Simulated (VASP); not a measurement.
# RbGe4 (Cmmm) in VASP: further runs

Runs on RbGe4. Level: PBE. Tasks: single point.

Everything below comes from runs of VASP 6.6.1. Logs are shortened: lines on timing, memory, paths and dates and some standing lists are left out, and cuts for length are marked.

**1. The cell of the first run**

The structure is orthorhombic, space group Cmmm (No. 65). Conventional cell: a = 3.737 Å, b = 12.252 Å, c = 3.887 Å, α = 90.00°, β = 90.00°, γ = 90.00°. Rb (site symmetry mmm) has 14 Ge at 2.93 to 3.74 Å and 4 Rb at 3.74 to 3.89 Å within 3.9 Å. Within 3.0 Å of Ge (site symmetry m2m) lie 3 Ge at 2.30 Å and 4 Rb at 2.93 Å. Within 3.1 Å of Ge (site symmetry m2m) lie 4 Ge at 2.30 Å and 2 Rb at 3.03 Å.

The cell was generated, and may not be a known phase.

**2. Single point, PBE**

INCAR reads:

```
SYSTEM = RbGe4
PREC     = Accurate       ! precision mode
ENCUT    = 520            ! plane-wave cutoff, eV
EDIFF    = 1E-6           ! SCF threshold, eV
ISMEAR   = 0              ! smearing method
SIGMA    = 0.1            ! smearing width, eV
LREAL    = .FALSE.        ! projectors in reciprocal space
LASPH    = .TRUE.         ! aspherical terms in the spheres
NELM     = 80             ! most SCF steps
ALGO     = Normal         ! electronic algorithm
ISIF     = 2              ! what is computed and relaxed
LWAVE    = .FALSE.        ! write WAVECAR
LCHARG   = .TRUE.         ! write CHGCAR
GGA      = PE             ! functional
LELF     = .TRUE.         ! ELF
LVHAR    = .TRUE.       
NBANDS   = 40             ! bands
```

KPOINTS reads:

```
Automatic mesh
0
G
  6 6 4
  0 0 0
```

POSCAR reads:

```
RbGe4
1.0
    1.8686966400     -6.1259343000      0.0000000000
    1.8686966400      6.1259343000      0.0000000000
    0.0000000000      0.0000000000      3.8874153900
Rb Ge
1 4
Direct
    0.5000000000      0.5000000000      0.0000000000
    0.0940261200      0.9059738800      0.5000000000
    0.9059738800      0.0940261200      0.5000000000
    0.1949989000      0.8050011000      0.0000000000
    0.8050011000      0.1949989000      0.0000000000
```

Potentials or basis: VASP PAW PBE potentials, release 64 (Rb_sv, Ge_d).

Launch:

```console
> cat potpaw_PBE.64/Rb_sv/POTCAR potpaw_PBE.64/Ge_d/POTCAR > POTCAR
> mpirun -np 1 vasp_std > vasp.out
```

OUTCAR:

```text
SYSTEM = RbGe4
   PREC = Accurate
   ENCUT = 520
   EDIFF = 1E-6
   ISMEAR = 0
   LREAL = .FALSE.
   LASPH = .TRUE.
   NELM = 80
   ISIF = 2
   GGA = PE

 ion  position               nearest neighbor table
   1  0.500  0.500  0.000-   2 2.93   2 2.93   3 2.93   3 2.93   2 2.93   2 2.93   3 2.93   3 2.93
                             4 3.03   5 3.03   5 3.03   4 3.03   4 3.74   5 3.74
   2  0.094  0.906  0.500-   3 2.30   4 2.30   4 2.30   1 2.93   1 2.93   1 2.93   1 2.93
   3  0.906  0.094  0.500-   2 2.30   5 2.30   5 2.30   1 2.93   1 2.93   1 2.93   1 2.93
   4  0.195  0.805  0.000-   5 2.30   5 2.30   2 2.30   2 2.30   1 3.03   1 3.03   1 3.74
   5  0.805  0.195  0.000-   4 2.30   4 2.30   3 2.30   3 2.30   1 3.03   1 3.03   1 3.74

  LATTYP: Found a base centered orthorhombic cell.
 ALAT       =     3.7373932800
 B/A-ratio  =     3.2781855379
 C/A-ratio  =     1.0401408412

  Lattice vectors:

 A1 = (   1.8686966400,  -6.1259343000,   0.0000000000)
 A2 = (   1.8686966400,   6.1259343000,   0.0000000000)
 A3 = (   0.0000000000,   0.0000000000,   3.8874153900)

Analysis of symmetry for initial positions (statically):
=====================================================================
 Subroutine PRICEL returns:
 Original cell was already a primitive cell.

 Routine SETGRP: Setting up the symmetry group for a
 base centered orthorhombic supercell.

 Subroutine GETGRP returns: Found  8 space group operations
 (whereof  8 operations were pure point group operations)
 out of a pool of  8 trial point group operations.

The static configuration has the point symmetry D_2h.

Analysis of symmetry for dynamics (positions and initial velocities):
=====================================================================
 Subroutine PRICEL returns:
 Original cell was already a primitive cell.

 Routine SETGRP: Setting up the symmetry group for a
 base centered orthorhombic supercell.

 Subroutine GETGRP returns: Found  8 space group operations
 (whereof  8 operations were pure point group operations)
 out of a pool of  8 trial point group operations.

The dynamic configuration has the point symmetry D_2h.

 Subroutine INISYM returns: Found  8 space group operations
 (whereof  8 operations are pure point group operations),
 and found     1 'primitive' translations

----------------------------------------------------------------------------------------

                                     Primitive cell

  volume of cell :      89.0025

  direct lattice vectors                    reciprocal lattice vectors
     1.868696640 -6.125934300  0.000000000     0.267566168 -0.081620203  0.000000000
[... 92 lines left out ...]
   EDIFF  = 0.1E-05   stopping-criterion for ELM
   LREAL  =      F    real-space projection
   EDIFFG = 0.1E-04   stopping-criterion for IOM
   NSW    =      0    number of steps for IOM
   IBRION =     -1    ionic relax: 0-MD 1-quasi-New 2-CG
   NFREE  =      0    steps in history (QN), initial steepest desc. (CG)
   ISIF   =      2    stress and relaxation
   ISYM   =      2    0-nonsym 1-usesym 2-fastsym
   POTIM  = 0.5000    time-step for ionic-motion
   TEBEG  =    0.0;   TEEND  =   0.0 temperature during run
   PSTRESS=    0.0 pullay stress
   NELECT =      65.0000    total number of electrons
   NUPDOWN=      -1.0000    fix difference up-down
   EMIN   =  10.00;   EMAX   =-10.00  energy-range for DOS
   EFERMI =   0.00;   METHOD = LEGACY
   ISMEAR =     0;   SIGMA  =   0.10  broadening in eV -4-tet -1-fermi 0-gaus
   EFERMI_NEDOS =   21; number of points for ismear=-14 and -15
   IALGO  =     38    algorithm
   IMIX   =      4    mixing-type and parameters
     AMIX     =   0.40;   BMIX     =  1.00
     AMIX_MAG =   1.60;   BMIX_MAG =  1.00
  volume/ion in A,a.u.               =      17.80       120.12
  Fermi-wavevector in a.u.,A,eV,Ry     =   1.474275  2.785976 29.572095  2.173488
  Thomas-Fermi vector in A             =   2.589066
   LORBIT       =      0    0 simple, 1 ext, 2 COOP (PROOUT), +10 PAW based schemes
   GGA     = PE    functional components
   LHFCALC =     F    Hartree Fock is set to
   AEXX    =    0.0000 exact exchange contribution
   IVDW    =     0    specifies the selected vdW correction
   LEPSILON=     F    determine dielectric tensor
   LRPA    =     F    only Hartree local field effects (RPA)
 non-spin polarized calculation
 Gauss-broadening in eV      SIGMA  =   0.10
  energy-cutoff  :      520.00
  volume of cell :       89.00
 maximum number of plane-waves:      2418
   NGX = 23   NGY = 23   NGZ = 15

 number of electron      65.0000028 magnetization

 Free energy of the ion-electron system (eV)
  ---------------------------------------------------
  ext. energy  EPLUGINS =         0.00000000
  ---------------------------------------------------
  free energy    TOTEN  =       -14.31073016 eV

  energy without entropy =      -14.30493539  energy(sigma->0) =      -14.30783277

 E-fermi :   7.2568     XC(G=0): -11.3087

 val. band max:        7.2550893542   @ k =   0.5000   0.5000   0.0000
 cond. band min:       7.3069600931   @ k =   0.5000   0.3333   0.0000
 fundamental gap:      0.0518707390
 Fermi energy:         7.2568077795

 k-point     1 :       0.0000    0.0000    0.0000
  band No.  band energies     occupation
      1     -20.1061      2.00000
      2     -18.3704      2.00000
      3     -18.2927      2.00000
      4     -18.2556      2.00000
      5     -18.2449      2.00000
      6     -18.2004      2.00000
[... 1021 lines left out ...]
     39      12.0493      0.00000
     40      13.0244      0.00000

 [... further k-points ...]
[... 5 lines left out ...]
  --------------------------------------------------------------------------------------
  -------------------------------------------------------------------------------------
  Total       18.8373666     17.6265269     24.2786528      0.0000000      0.0000000      0.0000000
  in kB      339.1007012    317.3037800    437.0519694      0.0000000      0.0000000      0.0000000
  external PRESSURE =     364.4854835 kB  Pullay stress =       0.0000000 kB

 VOLUME and BASIS-vectors are now :
 -----------------------------------------------------------------------------
  energy-cutoff  :      520.00
  volume of cell :       89.00
      direct lattice vectors                 reciprocal lattice vectors
     1.868696640 -6.125934300  0.000000000     0.267566168 -0.081620203  0.000000000
     1.868696640  6.125934300  0.000000000     0.267566168  0.081620203  0.000000000
     0.000000000  0.000000000  3.887415390     0.000000000  0.000000000  0.257240325

 POSITION                                       TOTAL-FORCE (eV/Angst)
 -----------------------------------------------------------------------------------
      1.86870      0.00000      0.00000         0.000000      0.000000      0.000000
      1.86870      4.97394      1.94371         0.000000     -1.087288     -0.000000
      1.86870     -4.97394      1.94371         0.000000      1.087288      0.000000
      1.86870      3.73683      0.00000         0.000000     -0.490460      0.000000
      1.86870     -3.73683      0.00000         0.000000      0.490460      0.000000
 -----------------------------------------------------------------------------------
    total drift:                                0.000000     -0.000000     -0.000000

  FREE ENERGIE OF THE ION-ELECTRON SYSTEM (eV)
  ---------------------------------------------------
  free  energy   TOTEN  =       -14.3107301590 eV

  energy  without entropy=      -14.3049353857  energy(sigma->0) =      -14.30783277
```

Wall time 5.5 min (1 thread of Intel Xeon 8259CL, shared host); peak memory 0.31 GiB.

What came out:

```yaml
Free_energy: -14.3107 eV
Pressure: 36.4 GPa
Largest_force: 1.087 eV/Å
Band_gap_on_the_k_mesh: zero (an odd number of electrons rules out a gap without spin polarisation)
```

Forces in eV/Å, atoms in the order of the input:
```
Rb   0.000  0.000  0.000
Ge   0.000 -1.087  0.000
Ge   0.000  1.087  0.000
Ge   0.000 -0.490  0.000
Ge   0.000  0.490  0.000
```

Stress tensor (GPa, compression positive):
```
33.91  0.00  0.00
 0.00 31.73  0.00
 0.00  0.00 43.71
```

Levels at points of the mesh, in eV from the Fermi level:
| k point | band 29 | band 30 | band 31 | band 32 | band 33 | band 34 | band 35 | band 36 | band 37 | band 38 |
| --- | --- | --- | --- | --- | --- | --- | --- | --- | --- | --- |
| (0.00, 0.00, 0.00) | -3.25 | -1.88 | -1.75 | -0.86 | -0.49 | 0.39 | 1.49 | 2.82 | 3.27 | 3.41 |
| (0.50, 0.00, 0.00) | -3.53 | -3.30 | -3.03 | -2.25 | 0.36 | 0.59 | 1.92 | 2.08 | 2.20 | 5.25 |
| (0.50, 0.50, 0.00) | -3.84 | -2.89 | -1.98 | 0.00 | 0.13 | 0.64 | 0.68 | 1.98 | 4.23 | 4.26 |
| (0.00, 0.00, 0.50) | -5.22 | -4.53 | -2.36 | -0.78 | 2.01 | 2.28 | 2.30 | 3.41 | 4.54 | 4.94 |
| (0.50, 0.00, 0.50) | -4.79 | -4.63 | -3.70 | -1.80 | -1.60 | 1.43 | 2.35 | 3.03 | 5.07 | 6.57 |
| (0.50, 0.50, 0.50) | -3.08 | -2.28 | -2.07 | -0.95 | -0.85 | 0.13 | 1.65 | 2.63 | 2.74 | 4.90 |

Caveat: the k points lie up to 0.40 Å⁻¹ apart, too coarse for converged energies and pressures of a metal; an odd number of electrons without spin polarisation forces a metal; a magnetic or distorted state may lie lower.

**3. Single point, PBE**

This run uses another cell than the first one, of 27.95 Å³/atom.

Edit INCAR of step 2 so:

```diff
@@ -8,3 +8,3 @@
 LASPH    = .TRUE.         ! aspherical terms in the spheres
-NELM     = 80             ! most SCF steps
+NELM     = 100            ! most SCF steps
 ALGO     = Normal         ! electronic algorithm
@@ -12,6 +12,4 @@
 LWAVE    = .FALSE.        ! write WAVECAR
-LCHARG   = .TRUE.         ! write CHGCAR
+LCHARG   = .FALSE.        ! write CHGCAR
 GGA      = PE             ! functional
-LELF     = .TRUE.         ! ELF
-LVHAR    = .TRUE.       
 NBANDS   = 40             ! bands
```

KPOINTS reads:

```
regular mesh
0
G
  6 6 4
  0 0 0
```

POSCAR reads:

```
RbGe4
1.0
    2.6848529334     -6.1777415613      0.0000000000
    2.6848529334      6.1777415613      0.0000000000
    0.0000000000      0.0000000000      4.2131669416
Rb Ge
1 4
Direct
    0.5000000000      0.5000000000      0.0000000000
    0.0970271327      0.9029728673      0.5000000000
    0.9029728673      0.0970271327      0.5000000000
    0.2131235467      0.7868764533      0.0000000000
    0.7868764533      0.2131235467      0.0000000000
```

Potentials or basis: VASP PAW PBE potentials, release 64 (Rb_sv, Ge_d).

Launch:

```console
> cat potpaw_PBE.64/Rb_sv/POTCAR potpaw_PBE.64/Ge_d/POTCAR > POTCAR
> mpirun -np 1 vasp_std > vasp.out
```

Run time: 5.9 min. Hardware: 1 thread of Intel Xeon 8259CL, shared host; peak memory 0.36 GiB.

It converged, with:

```yaml
Free_energy: -18.5339 eV
Pressure: 0.1 GPa
Band_gap_on_the_k_mesh: zero (an odd number of electrons rules out a gap without spin polarisation)
```

Forces in eV/Å, atoms in the order of the input:
```
Rb   0.000  0.000  0.000
Ge   0.000  0.002  0.000
Ge   0.000 -0.002  0.000
Ge   0.000 -0.002  0.000
Ge   0.000  0.002  0.000
```

Stress tensor (GPa, compression positive):
```
 0.31  0.00  0.00
 0.00  0.04  0.00
 0.00  0.00 -0.03
```

Levels at points of the mesh, in eV from the Fermi level:
| k point | band 30 | band 31 | band 32 | band 33 | band 34 | band 35 | band 36 | band 37 |
| --- | --- | --- | --- | --- | --- | --- | --- | --- |
| (0.00, 0.00, 0.00) | -2.05 | -0.77 | -0.35 | -0.29 | 0.83 | 1.19 | 2.87 | 3.27 |
| (0.50, 0.00, 0.00) | -1.73 | -1.47 | -0.92 | 0.73 | 1.22 | 2.15 | 2.67 | 3.29 |
| (0.50, 0.50, 0.00) | -1.58 | -1.21 | -0.83 | 0.42 | 0.67 | 1.33 | 1.60 | 3.16 |
| (0.00, 0.00, 0.50) | -2.29 | -2.15 | -0.87 | -0.52 | 0.98 | 1.71 | 3.81 | 3.87 |
| (0.50, 0.00, 0.50) | -2.38 | -1.92 | -1.01 | 0.51 | 1.55 | 2.26 | 2.69 | 4.45 |
| (0.50, 0.50, 0.50) | -2.03 | -1.75 | -1.15 | -0.59 | 0.75 | 1.93 | 2.36 | 3.13 |

Caveat: the k points lie up to 0.37 Å⁻¹ apart, too coarse for converged energies and pressures of a metal; an odd number of electrons without spin polarisation forces a metal; a magnetic or distorted state may lie lower.

**4. Single point, PBE**

This run uses another cell than the first one, of 28.20 Å³/atom.

INCAR reads:

```
PREC = Accurate
ENCUT = 520
EDIFF = 1E-6
ISMEAR = 0
SIGMA = 0.1
LREAL = False
LASPH = True
NELM = 80
ALGO = Normal
ISIF = 2
LWAVE = False
LCHARG = True
GGA = PE
LELF = True
LVHAR = True
NBANDS = 40
```

KPOINTS reads:

```
Automatic mesh
0
Gamma
  8 8 10
```

POSCAR reads:

```
RbGe4
1.0
    2.7274008599     -6.2289321420      0.0000000000
    2.7274008599      6.2289321420      0.0000000000
    0.0000000000      0.0000000000      4.1496518350
Rb Ge
1 4
Direct
    0.5000000000      0.5000000000      0.0000000000
    0.0958932983      0.9041067017      0.5000000000
    0.9041067017      0.0958932983      0.5000000000
    0.2128295521      0.7871704479      0.0000000000
    0.7871704479      0.2128295521      0.0000000000
```

Launch:

```console
> cat potpaw_PBE.64/Rb_sv/POTCAR potpaw_PBE.64/Ge_d/POTCAR > POTCAR
> mpirun -np 1 vasp_std > vasp.out
```

It took 26 min on 1 thread of Intel Xeon 8259CL, shared host; peak memory 0.69 GiB.

The run converged. Its results:

- Free energy: -18.5745 eV
- Pressure: 0.0 GPa
- Largest force: 0.005 eV/Å
- Band gap on the k mesh: zero (an odd number of electrons rules out a gap without spin polarisation)

Forces on the atoms (eV/Å):
```
Rb   0.000  0.000  0.000
Ge   0.000  0.005  0.000
Ge   0.000 -0.005  0.000
Ge   0.000 -0.002  0.000
Ge   0.000  0.002  0.000
```

Levels at points of the mesh, in eV from the Fermi level:
```
           k point  band 31  band 32  band 33  band 34  band 35  band 36
(0.00, 0.00, 0.00)    -0.99    -0.48    -0.34     0.83     1.20     2.76
(0.50, 0.00, 0.00)    -1.66    -0.93     0.71     1.21     2.02     2.44
(0.50, 0.50, 0.00)    -1.25    -0.98     0.20     0.54     1.39     1.58
(0.00, 0.00, 0.50)    -2.18    -1.03    -0.68     0.86     1.51     3.55
(0.50, 0.00, 0.50)    -2.02    -1.12     0.40     1.36     1.99     2.39
(0.50, 0.50, 0.50)    -1.92    -1.30    -0.79     0.59     1.77     2.24
```

Caveat: an odd number of electrons without spin polarisation forces a metal; a magnetic or distorted state may lie lower.

**5. Summary**

| cell | k mesh | gap on the mesh (eV) | pressure (GPa) | largest force (eV/Å) |
| --- | --- | --- | --- | --- |
| a = 6.405, b = 6.405, c = 3.887 Å, angles 90.0, 90.0, 146.1°, 5 atoms, atomic positions A | 6 × 6 × 4 | none | 36.4 | 1.09 |
| a = 6.736, b = 6.736, c = 4.213 Å, angles 90.0, 90.0, 133.0°, 5 atoms, atomic positions B | 6 × 6 × 4 | none | 0.1 | - |
| a = 6.800, b = 6.800, c = 4.150 Å, angles 90.0, 90.0, 132.7°, 5 atoms, atomic positions C | 8 × 8 × 10 | none | 0.0 | 0.01 |

Alike in all rows: task single point; level PBE; potentials or basis VASP PAW PBE potentials, release 64 (Rb_sv, Ge_d); no spin polarisation; cutoff (eV) 520; smearing gaussian 0.1 eV.

Caveats: some runs use coarse meshes; an odd number of electrons without spin polarisation forces a metal; a magnetic or distorted state may lie lower.

Absolute energies hang on the potentials; compare differences alone.

The gap in the log of VASP goes by the Fermi energy; the results here count the filled bands.